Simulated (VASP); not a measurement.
A run of VASP 6.6.1 is set up as follows.

File INCAR:

```
SYSTEM = Na3Al
PREC = Accurate
ENCUT = 520
EDIFF = 1E-6
ISMEAR = -1
SIGMA = 0.1
LREAL = .FALSE.
LASPH = .TRUE.
NELM = 100
ALGO = Normal
ISIF = 2
LWAVE = .FALSE.
LCHARG = .FALSE.
GGA = PS
NBANDS = 20
```

KPOINTS

```
regular mesh
0
G
  5 5 5
  0 0 0
```

Contents of POSCAR:

```
Na3Al
1.0
    0.0000000000      3.8330000000      3.8330000000
    3.8330000000      0.0000000000      3.8330000000
    3.8330000000      3.8330000000      0.0000000000
Na Al
3 1
Direct
    0.2500000000      0.2500000000      0.2500000000
    0.7532611531      0.7532611531      0.7467388469
    0.5000000000      0.5000000000      0.5000000000
    0.0000000000      0.0000000000      0.0000000000
```

Potentials or basis: VASP PAW PBE potentials, release 64 (Na_pv, Al).

The run is started by

```console
$ cat potpaw_PBE.64/Na_pv/POTCAR potpaw_PBE.64/Al/POTCAR > POTCAR
$ mpirun -np 1 vasp_std > vasp.out
```

Question: Estimate the pressure.

Answer: -0.3 GPa.

Question: Estimate the largest force.

Answer: 0.034 eV/Å.

Question: What does it give for the band gap on the k mesh?

Answer: Zero (band 12 reaches 2.52 eV, above the bottom of band 13 at 0.96 eV).

Forces on the atoms (eV/Å):
```
Na   0.000  0.000  0.005
Na   0.000  0.000 -0.034
Na   0.000  0.000  0.013
Al   0.000  0.000  0.016
```

Caveat: the PAW data sets were made with another functional, which shifts forces and pressure a little.

Cost: the PBEsol single point behind this (4 atoms in its input) took 50 s of wall time on one MPI rank of Intel Xeon 6975P-C. The host was shared with other jobs, which can slow a run.
